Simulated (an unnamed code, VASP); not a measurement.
## Two plane-wave programs on K2ZrO2

```xyz
10
Lattice="8.0043 0.0000 0.0000 0.0000 8.0043 0.0000 0.0000 0.0000 3.9454" Properties=species:S:1:pos:R:3 pbc="T T T"
K     6.6264    2.6243    1.9727
K     5.3800    6.6264    1.9727
K     2.6243    1.3779    1.9727
K     1.3779    5.3800    1.9727
Zr    4.0021    4.0021    0.0000
Zr    0.0000    0.0000    0.0000
O     4.9660    0.9638    0.0000
O     7.0404    4.9660    0.0000
O     3.0383    7.0404    0.0000
O     0.9638    3.0383    0.0000
```

Change from the starting cell: species swapped into the La2MgCu2 type (P4/mbm, No. 127).

Alike in both runs: task relaxation of cell and atoms; functional PBE; k mesh 2 × 2 × 4; occupations gaussian, width 0.1 eV; no spin polarisation.

|  | VASP | unnamed code |
| --- | --- | --- |
| version | VASP 6.6.1 | unnamed code |
| potentials or method | VASP PAW PBE potentials, release 64 (K_sv, Zr_sv, O), cutoff 600 eV | scalar-relativistic, plane waves, PAW |
| valence electrons in the cell | 84 | 84 |

```csv
,VASP,unnamed code,unnamed code less VASP
"gap on the k mesh at the Fermi level, each at its own relaxed structure (eV)",0.32,0.31,-0.011
relaxed volume (Å³/atom),19.65,19.94,+0.285
relaxed cell length with the largest relative difference (Å),5.242,5.335,+0.0928
```

Noted on VASP's run: the volume moved by over 15 %.

Time and hardware:

|  | VASP | unnamed code |
| --- | --- | --- |
| wall time | not given | 169 s |
| run on | 1 core | 1 thread |
| processor | Intel Xeon 6975P-C (Granite Rapids) | Intel Xeon Platinum 8259CL (Skylake/Cascade Lake) |
| launch command | `mpirun -np 1 vasp_std > vasp.out` | `dft run input.yaml --threads 1 --pin off --max-ram 2560MiB --backend cpu --events-out ev --progress --plain --runs-dir out` |

Each run was timed once on a shared host, so it is rough. The unnamed code's time covers its whole relaxation, of 22 steps. The unnamed code was a development build.
